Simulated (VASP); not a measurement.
# Ti (I4/mmm) in VASP: a series of runs

Ti is run at these levels: r2SCAN; tasks: single point.

Everything below comes from runs of VASP 6.6.1. Logs are shortened: lines on timing, memory, paths and dates and some standing lists are left out, and cuts for length are marked.

## Step 1: The cell of the first run

Symmetry: I4/mmm, No. 139, tetragonal system. The conventional cell has a = 3.282 Å, b = 3.282 Å, c = 3.364 Å, α = 90.00°, β = 90.00°, γ = 90.00°. Ti (site symmetry 4/mmm) has 14 Ti at 2.87 to 3.36 Å within 3.8 Å.

## Step 2: Single point, r2SCAN (strain +0.000 along x and y, +0.025 along z)

Contents of POSCAR:

```
Ti
1.0
   -1.6410000000      1.6410000000      1.6820250000
    1.6410000000     -1.6410000000      1.6820250000
    1.6410000000      1.6410000000     -1.6820250000
Ti
1
Direct
    0.0000000000      0.0000000000      0.0000000000
```

Contents of INCAR.step1:

```
PREC = Accurate
ENCUT = 520
ISMEAR = 0
SIGMA = 0.15
LREAL = False
LASPH = True
NELM = 80
NBANDS = 12
GGA = PE
ALGO = Normal
EDIFF = 1E-4
LWAVE = True
LCHARG = False
```

Contents of INCAR.step2:

```
PREC = Accurate
ENCUT = 520
EDIFF = 1E-6
ISMEAR = 0
SIGMA = 0.15
LREAL = False
LASPH = True
NELM = 80
ALGO = Normal
ISIF = 2
LWAVE = False
LCHARG = True
METAGGA = R2SCAN
LMIXTAU = True
LELF = True
LVHAR = True
NBANDS = 12
ISTART = 1
```

Contents of KPOINTS:

```
Automatic mesh
0
Gamma
  20 20 20
```

Potentials or basis: VASP PAW PBE potentials, release 64 (Ti_sv).

Command:

```
$ cat potpaw_PBE.64/Ti_sv/POTCAR > POTCAR
$ cp INCAR.step1 INCAR
$ mpirun -np 1 vasp_std > vasp.out
$ cp INCAR.step2 INCAR
$ mpirun -np 1 vasp_std > vasp.out
```

OUTCAR:

```text
PREC = Accurate
   ENCUT = 520
   EDIFF = 1E-6
   ISMEAR = 0
   LREAL = False
   LASPH = True
   NELM = 80
   ISIF = 2
   METAGGA = R2SCAN
   ISTART = 1

 ion  position               nearest neighbor table
   1  0.000  0.000  0.000-

  LATTYP: Found a body centered tetragonal cell.
 ALAT       =     3.2820000000
 C/A-ratio  =     1.0250000000

  Lattice vectors:

 A1 = (  -1.6410000000,   1.6410000000,   1.6820250000)
 A2 = (   1.6410000000,  -1.6410000000,   1.6820250000)
 A3 = (   1.6410000000,   1.6410000000,  -1.6820250000)

Analysis of symmetry for initial positions (statically):
=====================================================================
 Subroutine PRICEL returns:
 Original cell was already a primitive cell.

 Routine SETGRP: Setting up the symmetry group for a
 body centered tetragonal supercell.

 Subroutine GETGRP returns: Found 16 space group operations
 (whereof 16 operations were pure point group operations)
 out of a pool of 16 trial point group operations.

The static configuration has the point symmetry D_4h.

Analysis of symmetry for dynamics (positions and initial velocities):
=====================================================================
 Subroutine PRICEL returns:
 Original cell was already a primitive cell.

 Routine SETGRP: Setting up the symmetry group for a
 body centered tetragonal supercell.

 Subroutine GETGRP returns: Found 16 space group operations
 (whereof 16 operations were pure point group operations)
 out of a pool of 16 trial point group operations.

The dynamic configuration has the point symmetry D_4h.

 Subroutine INISYM returns: Found 16 space group operations
 (whereof 16 operations are pure point group operations),
 and found     1 'primitive' translations

----------------------------------------------------------------------------------------

                                     Primitive cell

  volume of cell :      18.1180

  direct lattice vectors                    reciprocal lattice vectors
    -1.641000000  1.641000000  1.682025000     0.000000000  0.304692261  0.297260742
     1.641000000 -1.641000000  1.682025000     0.304692261  0.000000000  0.297260742
     1.641000000  1.641000000 -1.682025000     0.304692261  0.304692261  0.000000000

  length of vectors
     2.866176914  2.866176914  2.866176914     0.425677487  0.425677487  0.430899928

  position of ions in fractional coordinates (direct lattice)
     0.000000000  0.000000000  0.000000000

  ion indices of the primitive-cell ions
   primitive index   ion index
                 1           1

----------------------------------------------------------------------------------------

 KPOINTS: Automatic mesh

Automatic generation of k-mesh.
 Grid dimensions read from file:
 generate k-points for:   20   20   20

 Generating k-lattice:

  Cartesian coordinates                     Fractional coordinates (reciprocal lattice)
     0.000000000  0.015234613  0.014863037     0.050000000  0.000000000  0.000000000
     0.015234613  0.000000000  0.014863037     0.000000000  0.050000000  0.000000000
     0.015234613  0.015234613  0.000000000     0.000000000  0.000000000  0.050000000

  Length of vectors
     0.021283874  0.021283874  0.021544996

  Shift w.r.t. Gamma in fractional coordinates (k-lattice)
     0.000000000  0.000000000  0.000000000

 Subroutine IBZKPT returns following result:
 ===========================================

 Found    641 irreducible k-points:

 Following reciprocal coordinates:
            Coordinates               Weight
  0.000000  0.000000  0.000000      1.000000
  0.050000  0.000000 -0.000000      8.000000
  0.100000  0.000000 -0.000000      8.000000
  0.150000  0.000000 -0.000000      8.000000
  0.200000  0.000000 -0.000000      8.000000
  0.250000  0.000000  0.000000      8.000000
[... 16 lines left out ...]
 -0.400000  0.050000  0.000000     16.000000
 -0.350000  0.050000 -0.000000     16.000000
 [... further k-points ...]
   k-points           NKPTS =    641   k-points in BZ     NKDIM =    641   number of bands    NBANDS=     12
   number of dos      NEDOS =    301   number of ions     NIONS =      1
   total plane-waves  NPLWV =  13824
   dimension x,y,z NGX =    24 NGY =   24 NGZ =   24
   dimension x,y,z NGXF=    48 NGYF=   48 NGZF=   48
   ions per type =               1
   NGX,Y,Z   is equivalent  to a cutoff of  13.92, 13.92, 13.92 a.u.
   NGXF,Y,Z  is equivalent  to a cutoff of  27.84, 27.84, 27.84 a.u.
 SYSTEM =  unknown system
   PREC   = accura    normal or accurate (medium, high low for compatibility)
   ISTART =      1    job   : 0-new  1-cont  2-samecut
   ICHARG =      0    charge: 1-file 2-atom 10-const
   ISPIN  =      1    spin polarized calculation?
   LNONCOLLINEAR =      F non collinear calculations
   LSORBIT =      F    spin-orbit coupling
   LASPH  =      T    aspherical Exc in radial PAW
   ENCUT  =  520.0 eV  38.22 Ry    6.18 a.u.   5.33  5.33  5.33*2*pi/ulx,y,z
   NELM   =     80;   NELMIN=  2; NELMDL=  0     # of ELM steps
   EDIFF  = 0.1E-05   stopping-criterion for ELM
   LREAL  =      F    real-space projection
   EDIFFG = 0.1E-04   stopping-criterion for IOM
   NSW    =      0    number of steps for IOM
   IBRION =     -1    ionic relax: 0-MD 1-quasi-New 2-CG
   NFREE  =      0    steps in history (QN), initial steepest desc. (CG)
   ISIF   =      2    stress and relaxation
   ISYM   =      2    0-nonsym 1-usesym 2-fastsym
   POTIM  = 0.5000    time-step for ionic-motion
   TEBEG  =    0.0;   TEEND  =   0.0 temperature during run
   PSTRESS=    0.0 pullay stress
   NELECT =      12.0000    total number of electrons
   NUPDOWN=      -1.0000    fix difference up-down
   EMIN   =  10.00;   EMAX   =-10.00  energy-range for DOS
   EFERMI =   0.00;   METHOD = LEGACY
   ISMEAR =     0;   SIGMA  =   0.15  broadening in eV -4-tet -1-fermi 0-gaus
   EFERMI_NEDOS =   21; number of points for ismear=-14 and -15
   IALGO  =     38    algorithm
   IMIX   =      4    mixing-type and parameters
     AMIX     =   0.40;   BMIX     =  1.00
     AMIX_MAG =   1.60;   BMIX_MAG =  1.00
  volume/ion in A,a.u.               =      18.12       122.27
  Fermi-wavevector in a.u.,A,eV,Ry     =   1.427027  2.696689 27.706968  2.036405
  Thomas-Fermi vector in A             =   2.547240
   LORBIT       =      0    0 simple, 1 ext, 2 COOP (PROOUT), +10 PAW based schemes
   METAGGA = R2SCAN    functional components
   LHFCALC =     F    Hartree Fock is set to
   AEXX    =    0.0000 exact exchange contribution
   IVDW    =     0    specifies the selected vdW correction
   LEPSILON=     F    determine dielectric tensor
   LRPA    =     F    only Hartree local field effects (RPA)
 non-spin polarized calculation
 Gauss-broadening in eV      SIGMA  =   0.15
  energy-cutoff  :      520.00
  volume of cell :       18.12
 maximum number of plane-waves:       502
 NGX is ok and might be reduce to    24

 number of electron      12.0000003 magnetization

 Free energy of the ion-electron system (eV)
  ---------------------------------------------------
  ext. energy  EPLUGINS =         0.00000000
  ---------------------------------------------------
  free energy    TOTEN  =       -12.81429774 eV

  energy without entropy =      -12.78737981  energy(sigma->0) =      -12.80083878

 E-fermi :   7.6867     XC(G=0): -12.1856

 val. band max:        7.6865804021   @ k =  -0.3500   0.2000   0.0500
 cond. band min:       7.6888678809   @ k =  -0.4500  -0.4500   0.1000
 fundamental gap:      0.0022874789
 Fermi energy:         7.6866575417

 k-point     1 :       0.0000    0.0000    0.0000
  band No.  band energies     occupation
      1     -51.3245      2.00000
      2     -26.1730      2.00000
      3     -26.1730      2.00000
      4     -26.1705      2.00000
      5       1.4341      2.00000
      6       8.7226      0.00000
      7       8.7226      0.00000
      8       8.9070      0.00000
      9      10.3599      0.00000
     10      10.5713      0.00000
     11      25.1720      0.00000
     12      25.6275      0.00000

 k-point     2 :       0.0500    0.0000   -0.0000
  band No.  band energies     occupation
      1     -51.3217      2.00000
      2     -26.1873      2.00000
      3     -26.1776      2.00000
      4     -26.1717      2.00000
      5       1.5192      2.00000
      6       8.7123      0.00000
      7       8.7234      0.00000
      8       8.9277      0.00000
      9      10.3253      0.00000
     10      10.5599      0.00000
     11      25.0941      0.00000
     12      25.5303      0.00000

 k-point     3 :       0.1000    0.0000   -0.0000
  band No.  band energies     occupation
      1     -51.3137      2.00000
      2     -26.2318      2.00000
      3     -26.1909      2.00000
      4     -26.1718      2.00000
      5       1.7701      2.00000
      6       8.6507      0.00000
      7       8.6684      0.00000
      8       9.0678      0.00000
      9      10.2311      0.00000
     10      10.5446      0.00000
     11      24.6990      0.00000
     12      25.3346      0.00000

 k-point     4 :       0.1500    0.0000   -0.0000
  band No.  band energies     occupation
      1     -51.3011      2.00000
      2     -26.3008      2.00000
      3     -26.2115      2.00000
      4     -26.1719      2.00000
      5       2.1737      2.00000
      6       8.4969      0.00000
      7       8.5599      0.00000
      8       9.3412      0.00000
      9      10.1318      0.00000
     10      10.5427      0.00000
     11      23.8784      0.00000
     12      25.0101      0.00000

 k-point     5 :       0.2000    0.0000   -0.0000
  band No.  band energies     occupation
      1     -51.2852      2.00000
      2     -26.3868      2.00000
      3     -26.2375      2.00000
      4     -26.1721      2.00000
      5       2.7055      2.00000
      6       8.3013      0.00000
      7       8.3718      0.00000
      8       9.7147      0.00000
      9      10.0929      0.00000
     10      10.5566      0.00000
     11      22.7274      0.00000
     12      24.4485      0.00000
[... 228 lines left out ...]
      1     -51.2100      2.00000
      2     -26.7703      2.00000
      3     -26.3610      2.00000
      4     -26.1790      2.00000
      5       5.2465      2.00000
      6       7.4732      1.95586
      7       8.3376      0.00000
      8      10.3655      0.00000
      9      10.8476      0.00000
     10      11.9817      0.00000
     11      16.3851      0.00000
     12      21.3673      0.00000

 k-point    22 :      -0.4500    0.0500    0.0000
  band No.  band energies     occupation
      1     -51.2155      2.00000
      2     -26.7432      2.00000
      3     -26.3517      2.00000
      4     -26.1791      2.00000
      5       5.1279      2.00000
      6       7.5282      1.86477
      7       8.1309      0.00003
      8      10.3479      0.00000
      9      10.8190      0.00000
     10      11.7728      0.00000
     11      16.9663      0.00000
     12      21.5774      0.00000

 k-point    23 :      -0.4000    0.0500    0.0000
  band No.  band energies     occupation
      1     -51.2259      2.00000
      2     -26.6910      2.00000
      3     -26.3341      2.00000
      4     -26.1791      2.00000
      5       4.8321      2.00000
      6       7.6360      1.36725
      7       7.9211      0.02710
      8      10.2915      0.00000
      9      10.7717      0.00000
     10      11.4058      0.00000
     11      17.9862      0.00000
     12      21.9820      0.00000

 k-point    24 :      -0.3500    0.0500   -0.0000
  band No.  band energies     occupation
      1     -51.2402      2.00000
      2     -26.6184      2.00000
      3     -26.3098      2.00000
      4     -26.1790      2.00000
      5       4.3357      2.00000
      6       7.7898      0.33094
      7       7.8764      0.07357
      8      10.2071      0.00000
      9      10.7145      0.00000
     10      10.9456      0.00000
     11      19.2693      0.00000
     12      22.5502      0.00000

 [... further k-points ...]

------------------------ aborting loop because EDIFF is reached ----------------------------------------

  FORCE on cell =-STRESS in cart. coord.  units (eV):
  Direction    XX          YY          ZZ          XY          YZ          ZX
  --------------------------------------------------------------------------------------
  -------------------------------------------------------------------------------------
  Total       -0.5974780     -0.5974780     -0.4883362      0.0000000      0.0000000      0.0000000
  in kB      -52.8351467    -52.8351467    -43.1837014      0.0000000      0.0000000      0.0000000
  external PRESSURE =     -49.6179983 kB  Pullay stress =       0.0000000 kB

 VOLUME and BASIS-vectors are now :
 -----------------------------------------------------------------------------
  energy-cutoff  :      520.00
  volume of cell :       18.12
      direct lattice vectors                 reciprocal lattice vectors
    -1.641000000  1.641000000  1.682025000     0.000000000  0.304692261  0.297260742
     1.641000000 -1.641000000  1.682025000     0.304692261  0.000000000  0.297260742
     1.641000000  1.641000000 -1.682025000     0.304692261  0.304692261  0.000000000

 POSITION                                       TOTAL-FORCE (eV/Angst)
 -----------------------------------------------------------------------------------
      0.00000      0.00000      0.00000         0.000000      0.000000      0.000000
 -----------------------------------------------------------------------------------
    total drift:                               -0.000000      0.000000      0.000000

  FREE ENERGIE OF THE ION-ELECTRON SYSTEM (eV)
  ---------------------------------------------------
  free  energy   TOTEN  =       -12.8142977395 eV

  energy  without entropy=      -12.7873798117  energy(sigma->0) =      -12.80083878
```

It took 16 min on 1 thread of AMD EPYC 7R43 (Zen 3), shared host; peak memory 0.21 GiB.

What came out:

```yaml
Free_energy: -12.8143 eV
Pressure: -5.0 GPa
Band_gap_on_the_k_mesh: zero (bands 6 and 7 overlap by 1.71 eV)
```

Stress tensor (GPa, compression positive):
```
-5.28  0.00  0.00
 0.00 -5.28  0.00
 0.00  0.00 -4.32
```

Levels at points of the mesh, in eV from the Fermi level:
```
           k point  band 2  band 3  band 4  band 5  band 6  band 7  band 8  band 9  band 10  band 11
(0.00, 0.00, 0.00)  -33.86  -33.86  -33.86   -6.25    1.04    1.04    1.22    2.67     2.88    17.49
(0.50, 0.00, 0.00)  -34.47  -34.04  -33.86   -2.48   -0.22    0.78    2.69    3.11     4.24     8.64
(0.50, 0.50, 0.00)  -34.46  -34.05  -33.87   -2.47   -0.44    0.95    2.92    3.16     4.26     8.82
(0.50, 0.50, 0.50)  -34.29  -34.26  -34.26   -2.15   -2.09    3.89    3.92    3.92     7.92     8.64
```

Caveat: the cell differs from its parent crystal (strain +0.000 along x and y, +0.025 along z); the cell stands under tension; the PAW data sets were made with another functional, which shifts forces and pressure a little.

## Step 3: Single point, r2SCAN (strain +0.025 along x and y, -0.025 along z)

Contents of POSCAR:

```
Ti
1.0
   -1.6820250000      1.6820250000      1.5999750000
    1.6820250000     -1.6820250000      1.5999750000
    1.6820250000      1.6820250000     -1.5999750000
Ti
1
Direct
    0.0000000000      0.0000000000      0.0000000000
```

Contents of INCAR.step1:

```
ALGO = Normal ; EDIFF = 1E-4
ENCUT = 520 ; GGA = PE
ISMEAR = 0 ; LASPH = T
LCHARG = F ; LREAL = F
LWAVE = T ; NBANDS = 12
NELM = 100 ; PREC = Accurate
SIGMA = 0.15
```

Contents of INCAR.step2:

```
ALGO = Normal ; EDIFF = 1E-7
ENCUT = 520 ; ISIF = 2
ISMEAR = 0 ; ISTART = 1
LASPH = T ; LCHARG = F
LMIXTAU = T ; LREAL = F
LWAVE = F ; METAGGA = R2SCAN
NBANDS = 12 ; NELM = 100
PREC = Accurate ; SIGMA = 0.15
```

Contents of KPOINTS:

```
k-points
0
Gamma
  20 20 20
```

Potentials or basis: VASP PAW PBE potentials, release 64 (Ti_sv).

Command:

```
$ cat potpaw_PBE.64/Ti_sv/POTCAR > POTCAR
$ cp INCAR.step1 INCAR
$ mpirun -np 1 vasp_std > vasp.out
$ cp INCAR.step2 INCAR
$ mpirun -np 1 vasp_std > vasp.out
```

It took 21 min on 1 thread of AMD EPYC 7R43 (Zen 3), shared host; peak memory 0.21 GiB.

Results (log left out):

```
Free energy            : -12.8179 eV
Pressure               : -4.7 GPa
Band gap on the k mesh : zero (bands 6 and 7 overlap by 1.75 eV)
```

Stress tensor (GPa, compression positive):
```
-4.00  0.00  0.00
 0.00 -4.00  0.00
 0.00  0.00 -6.17
```

Levels at points of the mesh, in eV from the Fermi level:
```tsv
k point	band 2	band 3	band 4	band 5	band 6	band 7	band 8	band 9	band 10	band 11
(0.00, 0.00, 0.00)	-33.87	-33.86	-33.86	-6.26	0.84	1.23	1.23	2.53	2.99	17.48
(0.50, 0.00, 0.00)	-34.47	-34.06	-33.88	-2.47	-0.45	0.96	2.82	3.25	4.24	8.83
(0.50, 0.50, 0.00)	-34.47	-34.04	-33.85	-2.50	0.01	0.61	2.48	3.01	4.21	8.45
(0.50, 0.50, 0.50)	-34.30	-34.30	-34.24	-2.18	-2.07	3.89	3.89	3.94	7.91	7.91
```

Caveat: the cell differs from its parent crystal (strain +0.025 along x and y, -0.025 along z); the cell stands under tension; the PAW data sets were made with another functional, which shifts forces and pressure a little.

[end of part 1 of 2]
